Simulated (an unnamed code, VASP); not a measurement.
# La4H in VASP and in the unnamed code

Contents of INCAR:

```
ALGO = Normal ; EDIFF = 1E-7
EDIFFG = -0.04 ; ENCUT = 600
GGA = PE ; IBRION = 2
ISIF = 3 ; ISMEAR = 0
LASPH = True ; LCHARG = False
LREAL = False ; LWAVE = False
NELM = 100 ; NSW = 90
PREC = Accurate ; SIGMA = 0.1
```

KPOINTS

```
k-points
0
Gamma
  4 4 4
```

Contents of POSCAR:

```
La4H
1.0
    4.9721103000      0.0000000000      0.0000000000
    0.0000000000      4.9721103000      0.0000000000
    0.0000000000      0.0000000000      4.9721103000
La H
4 1
Direct
    0.5000000000      0.5000000000      0.5000000000
    0.0000000000      0.5000000000      0.5000000000
    0.5000000000      0.0000000000      0.5000000000
    0.5000000000      0.5000000000      0.0000000000
    0.0000000000      0.0000000000      0.0000000000
```

Input for the unnamed code:

```yaml
crystal:
  lattice:
    - [4.9721103, 0.0, 0.0]
    - [0.0, 4.9721103, 0.0]
    - [0.0, 0.0, 4.9721103]
  atoms:
    - { symbol: La, position: [0.5, 0.5, 0.5] }
    - { symbol: La, position: [0.0, 0.5, 0.5] }
    - { symbol: La, position: [0.5, 0.0, 0.5] }
    - { symbol: La, position: [0.5, 0.5, 0.0] }
    - { symbol: H, position: [0.0, 0.0, 0.0] }
basis:
  ecutwfc: 420
kpoints:
  mp_grid: { grid: [4, 4, 4] }
hamiltonian:
  xc: pbe
scf:
  occupations: { method: gaussian, width: 0.1 }
  lower_state_search: "off"
output:
  forces: true
  stress: true
  eigenvalues: true
relax:
  adjacent_minimum: "off"
  f_tol: 0.04
  max_steps: 70
  cell: { stress_tol: 0.4 }
```

Change from the starting cell: species swapped into the Mn4N type (Pm-3m, No. 221).

Alike in both runs: task relaxation of cell and atoms; functional PBE; k mesh 4 × 4 × 4; occupations gaussian, width 0.1 eV; no spin polarisation.

|  | VASP | unnamed code |
| --- | --- | --- |
| version | VASP 6.6.1 | unnamed code |
| potentials or method | VASP PAW PBE potentials, release 64 (La, H), cutoff 600 eV | scalar-relativistic, plane waves, PAW |
| valence electrons in the cell | 45 | 45 |

```tsv
	VASP	unnamed code	unnamed code less VASP
gap on the k mesh at the Fermi level, each at its own relaxed structure (eV)	none	none	-
relaxed volume (Å³/atom)	42.72	42.10	-0.626
relaxed length of the cell vector where the two differ most in proportion (Å)	5.978	5.949	-0.0293
```

A gap of «none» marks a metal or a gap that the smearing closes.

Spin-orbit coupling is off throughout. Noted on VASP's run: the volume moved by over 15 %.

How long it took:

|  | VASP | unnamed code |
| --- | --- | --- |
| wall time | not given | 25 s |
| run on | 1 core | 1 thread |
| processor | Intel Xeon Platinum 8375C (Ice Lake) | Intel Xeon Platinum 8488C (Sapphire Rapids) |
| launch command | `mpirun -np 1 vasp_std > vasp.out` | `dft run input.yaml --threads 1 --pin off --max-ram 2048MiB --backend cpu --events-out ev --progress --plain --runs-dir out` |

Each run was timed once on a host shared with other jobs, which can slow it. The unnamed code's time covers its whole relaxation, of 8 steps. The unnamed code was a development build. These times show the scale of the cost.
